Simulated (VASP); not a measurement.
A run of VASP 6.6.1:

INCAR

```
  PREC = Accurate
  ENCUT = 500
  EDIFF = 1E-6
  ISMEAR = 0
  SIGMA = 0.05
  LREAL = False
  LASPH = True
  NELM = 120
  ALGO = Normal
  ISIF = 2
  LWAVE = False
  LCHARG = False
  GGA = PS
  NBANDS = 23
  GGA_COMPAT = False
```

File KPOINTS:

```
Automatic mesh
0
Gamma
  4 4 2
```

The input POSCAR:

```
KNaICl
1.0
    4.4261020103      0.0000000000      0.0000000000
    0.0000000000      4.4261020103      0.0000000000
    0.0000000000      0.0000000000      6.6848318089
K Na I Cl
1 1 1 1
Direct
    0.5000000000      0.5000000000      0.4999384545
    0.0000000000      0.0000000000     -0.0209429353
    0.5000000000      0.5000000000      0.0005249467
    0.0000000000      0.0000000000      0.5117704231
```

Potentials or basis: VASP PAW PBE potentials, release 64 (K_sv, Na_pv, I, Cl).

Run with:

```bash
$ cat potpaw_PBE.64/K_sv/POTCAR potpaw_PBE.64/Na_pv/POTCAR potpaw_PBE.64/I/POTCAR potpaw_PBE.64/Cl/POTCAR > POTCAR
$ mpirun -np 1 vasp_std > vasp.out
```

Hardware: 1 thread of Intel Xeon 8481C, on a shared host.

**Question.** Estimate the wall time of this run.

**Answer.** Run time: 43 s on 1 thread of Intel Xeon 8481C, on a shared host, peak memory 0.24 GiB. Counts: scf iterations 14, k points 12.
